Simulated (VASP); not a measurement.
Crystal: MgTe.

```
Te Mg
1.0
     0.00000    3.23200    3.23200
     3.23200    0.00000    3.23200
     3.23200    3.23200    0.00000
Te Mg
1 1
Cartesian
  1.6160 1.6160 1.6160
  0.0000 0.0000 0.0000
```

Base run:

```yaml
Program: VASP 6.6.1
Functional: r2SCAN
Potentials_or_basis: VASP PAW PBE potentials, release 64 (Te, Mg)
Cutoff: 660 eV
k_mesh: 8 × 8 × 8
Occupations: gaussian, width 0.01 eV
Spin: no spin polarisation
```

Its results: band gap on the k mesh 3.09 eV, direct; pressure -0.1 GPa.

The run is repeated on the same cell with these changes: functional from r2SCAN to LDA; potentials or basis from VASP PAW PBE potentials, release 64 (Te, Mg) to VASP PAW LDA potentials, release 64 (Te, Mg); cutoff from 660 eV to 600 eV. What comes out?

Band gap on the k mesh 2.20 eV, direct; pressure -1.6 GPa.

Caveats: spin-orbit coupling is left out, which moves the levels of the heavy elements; the PAW data sets were made with another functional, which shifts forces and pressure a little (some runs).

A k mesh can miss the band edges.

Wall time of the runs with 2 atoms in the input: LDA single point, 9.5 s; r2SCAN single point, 54 s. They ran on one MPI rank of Intel Xeon 6975P-C (Granite Rapids). Launch command: `mpirun -np 1 vasp_std > vasp.out`. Each time covers all that its run computed. The hosts were shared, so the times are rough.
